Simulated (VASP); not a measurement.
Set up this calculation in VASP 6.6.1, as the native input.

```
Task                   : single point
Functional             : PBE
Potentials or basis    : VASP PAW PBE potentials, release 64 (Co, F)
Cutoff                 : 520 eV
k mesh                 : 16 × 16 × 16
Occupations            : gaussian, width 0.1 eV
Spin                   : collinear spin, ferromagnetic start
Starting moments       : [2.27, 2.27, 0.0] μB
Dipole correction      : no
Further INCAR settings : ALGO = Normal; EDIFF = 1e-07; NBANDS = 24
```

The structure of Co2F lies in POSCAR:

```
Co2F
1.0
    0.0000000000      2.6557670811      2.6557670811
    2.6557670811      0.0000000000      2.6557670811
    2.6557670811      2.6557670811      0.0000000000
Co F
2 1
Direct
    0.2500000000      0.2500000000      0.2500000000
    0.7500000000      0.7500000000      0.7500000000
    0.0000000000      0.0000000000      0.0000000000
```

One way to write it, as run:

INCAR

```
SYSTEM = Co2F
ALGO = Normal
EDIFF = 1E-7
ENCUT = 520
GGA = PE
ISIF = 2
ISMEAR = 0
ISPIN = 2
LASPH = .TRUE.
LCHARG = .FALSE.
LMAXMIX = 4
LORBIT = 11
LREAL = .FALSE.
LWAVE = .FALSE.
MAGMOM = 2.27 2.27 0
NBANDS = 24
NELM = 150
PREC = Accurate
SIGMA = 0.1
```

KPOINTS

```
k-points
0
G
  16 16 16
  0 0 0
```

Potentials or basis: VASP PAW PBE potentials, release 64 (Co, F).

Command:

```console
$ cat potpaw_PBE.64/Co/POTCAR potpaw_PBE.64/F/POTCAR > POTCAR
$ mpirun -np 1 vasp_std > vasp.out
```

It gave:

```json
{
  "Pressure": "-0.5 GPa",
  "Net moment": "4.08 μB per cell",
  "Site moments": "Co +2.04; F +0.07 μB",
  "Valence electrons inside the program's atomic spheres": "Co 7.83; F 6.04"
}
```

Run time: 120 s on 1 thread of AMD EPYC 9R45 (Zen 5), on a shared host, peak memory 0.28 GiB.
